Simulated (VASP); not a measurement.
# InSb (Pmm2) in VASP: relaxation of cell and atoms with PBE

Aim: the relaxation of cell and atoms of InSb with PBE.

Program: VASP 6.6.1. These are calculated values, not measurements. Logs are shortened: lines on timing, memory, paths and dates and some standing lists are left out, and cuts for length are marked.

## (1) The cell of the first run

The structure is orthorhombic, space group Pmm2 (No. 25). The conventional cell has a = 2.919 Å, b = 5.618 Å, c = 3.066 Å, α = 90.00°, β = 90.00°, γ = 90.00°. In (site symmetry mm2) has 4 Sb at 2.91 to 3.63 Å and 4 In at 2.92 to 3.07 Å within 3.8 Å. Within 3.8 Å of Sb (site symmetry mm2) lie 4 In at 2.91 to 3.63 Å and 4 Sb at 2.92 to 3.07 Å.

## (2) Relaxation of cell and atoms, PBE

INCAR

```
SYSTEM = InSb
  PREC = Accurate
  ENCUT = 500
  EDIFF = 1E-7
  ISMEAR = 0
  SIGMA = 0.1
  LREAL = .False.
  LASPH = .True.
  NELM = 120
  ALGO = Normal
  ISIF = 3
  LWAVE = .False.
  LCHARG = .False.
  GGA = PE
  IBRION = 2
  NSW = 90
  EDIFFG = -0.04
  GGA_COMPAT = .False.
  NELMIN = 4
```

KPOINTS

```
Automatic mesh
0
Gamma
  6 4 6
  0 0 0
```

POSCAR

```
InSb
1.0
    2.9189999100      0.0000000000      0.0000000000
    0.0000000000      5.6180000300      0.0000000000
    0.0000000000      0.0000000000      3.0659999800
In Sb
1 1
Direct
    0.0000000000      0.0000000000      0.0000000000
    0.0000000000      0.5000000000      0.7500000000
```

Potentials or basis: VASP PAW PBE potentials, release 64 (In_d, Sb_d_GW).

The run is started by

```sh
cat potpaw_PBE.64/In_d/POTCAR potpaw_PBE.64/Sb_d_GW/POTCAR > POTCAR
mpirun -np 1 vasp_std > vasp.out
```

OUTCAR:

```text
SYSTEM = InSb
   PREC = Accurate
   ENCUT = 500
   EDIFF = 1E-7
   ISMEAR = 0
   LREAL = .False.
   LASPH = .True.
   NELM = 120
   ISIF = 3
   GGA = PE
   IBRION = 2
   NSW = 90
   EDIFFG = -0.04
   NELMIN = 4

 ion  position               nearest neighbor table
   1  0.000  0.000  0.000-   2 2.91   2 2.91   2 3.63   2 3.63
   2  0.000  0.500  0.750-   1 2.91   1 2.91   1 3.63   1 3.63

  LATTYP: Found a simple orthorhombic cell.
 ALAT       =     2.9189999100
 B/A-ratio  =     1.0503597378
 C/A-ratio  =     1.9246317928

  Lattice vectors:

 A1 = (  -2.9189999100,   0.0000000000,   0.0000000000)
 A2 = (   0.0000000000,   0.0000000000,   3.0659999800)
 A3 = (   0.0000000000,   5.6180000300,   0.0000000000)

Analysis of symmetry for initial positions (statically):
=====================================================================
 Subroutine PRICEL returns:
 Original cell was already a primitive cell.

 Routine SETGRP: Setting up the symmetry group for a
 simple orthorhombic supercell.

 Subroutine GETGRP returns: Found  4 space group operations
 (whereof  4 operations were pure point group operations)
 out of a pool of  8 trial point group operations.

The static configuration has the point symmetry C_2v.

Analysis of symmetry for dynamics (positions and initial velocities):
=====================================================================
 Subroutine PRICEL returns:
 Original cell was already a primitive cell.

 Routine SETGRP: Setting up the symmetry group for a
 simple orthorhombic supercell.

 Subroutine GETGRP returns: Found  4 space group operations
 (whereof  4 operations were pure point group operations)
 out of a pool of  8 trial point group operations.

The dynamic configuration has the point symmetry C_2v.

 Subroutine INISYM returns: Found  4 space group operations
 (whereof  4 operations are pure point group operations),
 and found     1 'primitive' translations

----------------------------------------------------------------------------------------

                                     Primitive cell

  volume of cell :      50.2792

  direct lattice vectors                    reciprocal lattice vectors
     2.918999910  0.000000000  0.000000000     0.342583087  0.000000000  0.000000000
     0.000000000  5.618000030  0.000000000     0.000000000  0.177999287  0.000000000
     0.000000000  0.000000000  3.065999980     0.000000000  0.000000000  0.326157863

  length of vectors
     2.918999910  5.618000030  3.065999980     0.342583087  0.177999287  0.326157863

  position of ions in fractional coordinates (direct lattice)
     0.000000000  0.000000000  0.000000000
     0.000000000  0.500000000  0.750000000

  ion indices of the primitive-cell ions
   primitive index   ion index
                 1           1
                 2           2

----------------------------------------------------------------------------------------

 KPOINTS: Automatic mesh

Automatic generation of k-mesh.
 Grid dimensions read from file:
 generate k-points for:    6    4    6

 Generating k-lattice:

  Cartesian coordinates                     Fractional coordinates (reciprocal lattice)
     0.057097181  0.000000000  0.000000000     0.166666667  0.000000000  0.000000000
     0.000000000  0.044499822  0.000000000     0.000000000  0.250000000  0.000000000
     0.000000000  0.000000000  0.054359644     0.000000000  0.000000000  0.166666667

  Length of vectors
     0.057097181  0.044499822  0.054359644

  Shift w.r.t. Gamma in fractional coordinates (k-lattice)
     0.000000000  0.000000000  0.000000000

 Subroutine IBZKPT returns following result:
 ===========================================

 Found     48 irreducible k-points:

 Following reciprocal coordinates:
            Coordinates               Weight
  0.000000  0.000000  0.000000      1.000000
  0.166667  0.000000  0.000000      2.000000
  0.333333  0.000000  0.000000      2.000000
  0.500000  0.000000  0.000000      1.000000
  0.000000  0.250000  0.000000      2.000000
  0.166667  0.250000  0.000000      4.000000
[... 16 lines left out ...]
  0.333333  0.500000  0.166667      4.000000
  0.500000  0.500000  0.166667      2.000000
 [... further k-points ...]
   k-points           NKPTS =     48   k-points in BZ     NKDIM =     48   number of bands    NBANDS=     18
   number of dos      NEDOS =    301   number of ions     NIONS =      2
   total plane-waves  NPLWV =  24192
   dimension x,y,z NGX =    24 NGY =   42 NGZ =   24
   dimension x,y,z NGXF=    48 NGYF=   84 NGZF=   48
   ions per type =               1   1
   NGX,Y,Z   is equivalent  to a cutoff of  13.67, 12.43, 13.01 a.u.
   NGXF,Y,Z  is equivalent  to a cutoff of  27.34, 24.86, 26.03 a.u.
 SYSTEM =  InSb
   PREC   = accura    normal or accurate (medium, high low for compatibility)
   ISTART =      0    job   : 0-new  1-cont  2-samecut
   ICHARG =      2    charge: 1-file 2-atom 10-const
   ISPIN  =      1    spin polarized calculation?
   LNONCOLLINEAR =      F non collinear calculations
   LSORBIT =      F    spin-orbit coupling
   LASPH  =      T    aspherical Exc in radial PAW
   ENCUT  =  500.0 eV  36.75 Ry    6.06 a.u.   5.32 10.24  5.59*2*pi/ulx,y,z
   NELM   =    120;   NELMIN=  4; NELMDL= -5     # of ELM steps
   EDIFF  = 0.1E-06   stopping-criterion for ELM
   LREAL  =      F    real-space projection
   EDIFFG = -.4E-01   stopping-criterion for IOM
   NSW    =     90    number of steps for IOM
   IBRION =      2    ionic relax: 0-MD 1-quasi-New 2-CG
   NFREE  =      1    steps in history (QN), initial steepest desc. (CG)
   ISIF   =      3    stress and relaxation
   ISYM   =      2    0-nonsym 1-usesym 2-fastsym
   POTIM  = 0.5000    time-step for ionic-motion
   TEBEG  =    0.0;   TEEND  =   0.0 temperature during run
   PSTRESS=    0.0 pullay stress
   NELECT =      28.0000    total number of electrons
   NUPDOWN=      -1.0000    fix difference up-down
   EMIN   =  10.00;   EMAX   =-10.00  energy-range for DOS
   EFERMI =   0.00;   METHOD = LEGACY
   ISMEAR =     0;   SIGMA  =   0.10  broadening in eV -4-tet -1-fermi 0-gaus
   EFERMI_NEDOS =   21; number of points for ismear=-14 and -15
   IALGO  =     38    algorithm
   IMIX   =      4    mixing-type and parameters
     AMIX     =   0.40;   BMIX     =  1.00
     AMIX_MAG =   1.60;   BMIX_MAG =  1.00
  volume/ion in A,a.u.               =      25.14       169.65
  Fermi-wavevector in a.u.,A,eV,Ry     =   1.346888  2.545249 24.682432  1.814108
  Thomas-Fermi vector in A             =   2.474683
   LORBIT       =      0    0 simple, 1 ext, 2 COOP (PROOUT), +10 PAW based schemes
   GGA     = PE    functional components
   LHFCALC =     F    Hartree Fock is set to
   AEXX    =    0.0000 exact exchange contribution
   IVDW    =     0    specifies the selected vdW correction
   LEPSILON=     F    determine dielectric tensor
   LRPA    =     F    only Hartree local field effects (RPA)
 conjugate gradient relaxation of ions
 non-spin polarized calculation
 Gauss-broadening in eV      SIGMA  =   0.10
  energy-cutoff  :      500.00
  volume of cell :       50.28
 maximum number of plane-waves:      1290
 NGX is ok and might be reduce to    24
   NGX = 11   NGY = 21   NGZ = 11

--------------------------------------- Ionic step        1  -------------------------------------------

 number of electron      28.0000009 magnetization

 Free energy of the ion-electron system (eV)
  ---------------------------------------------------
  ext. energy  EPLUGINS =         0.00000000
  ---------------------------------------------------
  free energy    TOTEN  =        -6.37234480 eV

  energy without entropy =       -6.36377147  energy(sigma->0) =       -6.36805813

 E-fermi :   7.6398     XC(G=0): -10.6081

 val. band max:        7.5936470950   @ k =   0.0000   0.5000   0.1667
 cond. band min:       7.6729088170   @ k =   0.0000   0.2500   0.1667
 fundamental gap:      0.0792617219
 Fermi energy:         7.6398455583

 k-point     1 :       0.0000    0.0000    0.0000
  band No.  band energies     occupation
      1     -21.9450      2.00000
      2     -21.7777      2.00000
      3     -21.6910      2.00000
      4     -21.6794      2.00000
      5     -21.6593      2.00000
      6      -7.6810      2.00000
[... 10 lines left out ...]
     17      14.5990      0.00000
     18      16.4278      0.00000
[... 466 lines left out ...]
      2     -21.7682      2.00000
      3     -21.7530      2.00000
      4     -21.6974      2.00000
      5     -21.6074      2.00000
      6      -7.2997      2.00000
[... 10 lines left out ...]
     17      12.4013      0.00000
     18      14.4172      0.00000

 [... further k-points ...]
[... 5 lines left out ...]
  --------------------------------------------------------------------------------------
  -------------------------------------------------------------------------------------
  Total        3.2149420      3.9134646      2.5274389      0.0000000      0.0000000      0.0000000
  in kB      102.4461786    124.7050447     80.5384538      0.0000000      0.0000000      0.0000000
  external PRESSURE =     102.5632257 kB  Pullay stress =       0.0000000 kB
[... 201 lines left out ...]
  energy  without entropy=       -6.6622088293  energy(sigma->0) =       -6.66523046

--------------------------------------- Ionic step        7  -------------------------------------------

 number of electron      27.9999992 magnetization

 Free energy of the ion-electron system (eV)
  ---------------------------------------------------
  ext. energy  EPLUGINS =         0.00000000
  ---------------------------------------------------
  free energy    TOTEN  =        -6.66884143 eV

  energy without entropy =       -6.66289002  energy(sigma->0) =       -6.66586573

 E-fermi :   5.6693     XC(G=0):  -9.8266

 val. band max:        5.6554854610   @ k =   0.3333   0.0000   0.5000
 cond. band min:       5.7183279557   @ k =   0.5000   0.5000   0.5000
 fundamental gap:      0.0628424947
 Fermi energy:         5.6693134728

 k-point     1 :       0.0000    0.0000    0.0000
  band No.  band energies     occupation
      1     -23.4360      2.00000
      2     -23.2861      2.00000
      3     -23.2566      2.00000
      4     -23.2330      2.00000
      5     -23.2183      2.00000
      6      -9.3021      2.00000
[... 10 lines left out ...]
     17      12.6969      0.00000
     18      13.9670      0.00000
[... 466 lines left out ...]
      2     -23.3155      2.00000
      3     -23.2713      2.00000
      4     -23.2406      2.00000
      5     -23.1858      2.00000
      6      -9.0026      2.00000
[... 10 lines left out ...]
     17       9.4690      0.00000
     18      11.8748      0.00000

 [... further k-points ...]
[... 5 lines left out ...]
  --------------------------------------------------------------------------------------
  -------------------------------------------------------------------------------------
  Total        0.0388317     -0.0029512      0.0233917      0.0000000      0.0000000      0.0000000
  in kB        1.0509575     -0.0798719      0.6330836      0.0000000      0.0000000      0.0000000
  external PRESSURE =       0.5347231 kB  Pullay stress =       0.0000000 kB
[... 17 lines left out ...]
  FREE ENERGIE OF THE ION-ELECTRON SYSTEM (eV)
  ---------------------------------------------------
  free  energy   TOTEN  =        -6.6688414312 eV

  energy  without entropy=       -6.6628900192  energy(sigma->0) =       -6.66586573

 reached required accuracy - stopping structural energy minimisation
```

Wall time 3 min (1 thread of Intel Xeon Platinum 8488C (Sapphire Rapids), shared host); peak memory 0.21 GiB.

What came out:

```yaml
Free_energy: -6.6688 eV
Relaxed_volume: 29.60 Å³/atom
Relaxed_cell: a = 3.077 Å, b = 6.189 Å, c = 3.108 Å, α = 90.00°, β = 90.00°, γ = 90.00°
Space_group_after_relaxing_to_0.1_Å: Pmm2 (No. 25)
Energy_gained_by_relaxing: 148.2 meV/atom
Ionic_steps: 7
Pressure_after_relaxing: 0.1 GPa
Largest_force_after_relaxing: 0.038 eV/Å
Band_gap_on_the_k_mesh: zero (bands 14 and 15 overlap by 5.80 eV)
```

Forces on the atoms (eV/Å):
```
In   0.000  0.000 -0.038
Sb   0.000  0.000  0.038
```

Stress tensor (GPa, compression positive):
```
 0.11  0.00  0.00
 0.00 -0.01  0.00
 0.00  0.00  0.06
```

The path:
```
step  energy change (eV)  largest force (eV/Å)  pressure (GPa)  volume (Å³)
   1              0.0000                0.1690           10.26        50.28
   2             -0.2409                0.0139           -2.32        62.91
   3             -0.2631                0.0055           -0.29        59.48
   4             -0.2936                0.0261           -0.34        59.64
   5             -0.2958                0.0361           -0.32        59.67
   6             -0.2959                0.0387           -0.30        59.68
   7             -0.2965                0.0377            0.05        59.20
```

Final structure:
```cif
data_structure
_symmetry_space_group_name_H-M 'P 1'
_symmetry_Int_Tables_number 1
_cell_length_a 3.0773
_cell_length_b 6.1892
_cell_length_c 3.1082
_cell_angle_alpha 90.000
_cell_angle_beta 90.000
_cell_angle_gamma 90.000
_cell_volume 59.20
loop_
_atom_site_label
_atom_site_type_symbol
_atom_site_fract_x
_atom_site_fract_y
_atom_site_fract_z
_atom_site_occupancy
In1 In 0.00000 0.00000 0.00167 1
Sb1 Sb 0.00000 0.50000 0.74833 1
```

Caveat: the volume moved by over 15 % at a fixed basis, so the end points are rough; spin-orbit coupling is left out, which moves the levels of the heavy elements. PBE usually gives volumes a little too large and moduli too small.

The gap in the log of VASP goes by the Fermi energy; the results here count the filled bands.